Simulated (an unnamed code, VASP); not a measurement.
# One calculation of Hg3H2, two programs

```xyz
5
Lattice="3.6538 -0.0508 -0.4150 -1.6675 3.2580 0.3923 -1.9011 -0.9729 10.9983" Properties=species:S:1:pos:R:3 pbc="T T T"
Hg   -0.0453    2.2708    4.1374
Hg    0.1293   -0.0396    6.8392
Hg    0.0003    0.0016   -0.0002
H    -2.8165    1.8080    9.9870
H     2.9018    0.4297    0.9879
```

Alike in both runs: task relaxation of cell and atoms; functional PBE; k mesh 8 × 8 × 2; occupations gaussian, width 0.02 eV; no spin polarisation.

|  | VASP | unnamed code |
| --- | --- | --- |
| version | VASP 6.6.1 | unnamed code |
| potentials or method | VASP PAW PBE potentials, release 64 (Hg, H) | scalar-relativistic, plane waves, PAW |
| plane-wave cutoff (eV) | 500 | 420 |
| valence electrons in the cell | 38 | 62 |

The unnamed code gave:

```
gap on the k mesh at the Fermi level, each at its own relaxed structure (eV)  : 1.66
relaxed volume (Å³/atom)                                                      : 26.13
relaxed length of the cell vector where the two differ most in proportion (Å) : 11.543
```

Problem. Estimate VASP's values.

Solution. gap on the k mesh at the Fermi level, each at its own relaxed structure (eV): 1.61; relaxed volume (Å³/atom): 25.70; relaxed length of the cell vector where the two differ most in proportion (Å): 11.231.

VASP's potentials hold 38 valence electrons a cell and the unnamed code's 62, so a difference there can come from the potentials and not from the codes.

Neither program's run includes spin-orbit coupling.

Cost of the runs:

|  | VASP | unnamed code |
| --- | --- | --- |
| wall time | not given | 100 s |
| run on | 1 core | 2 threads |
| processor | virtual AMD Turin | Arm Neoverse V1 |
| launch command | `mpirun -np 1 vasp_std > vasp.out` | `dft run input.yaml --threads 2 --pin off --max-ram 5120MiB --backend cpu --events-out ev --progress --plain --runs-dir out` |

Each time is that of a single run on a host shared with other jobs, which can slow it. The unnamed code's time covers its whole relaxation, of 7 steps. The unnamed code was a development build.
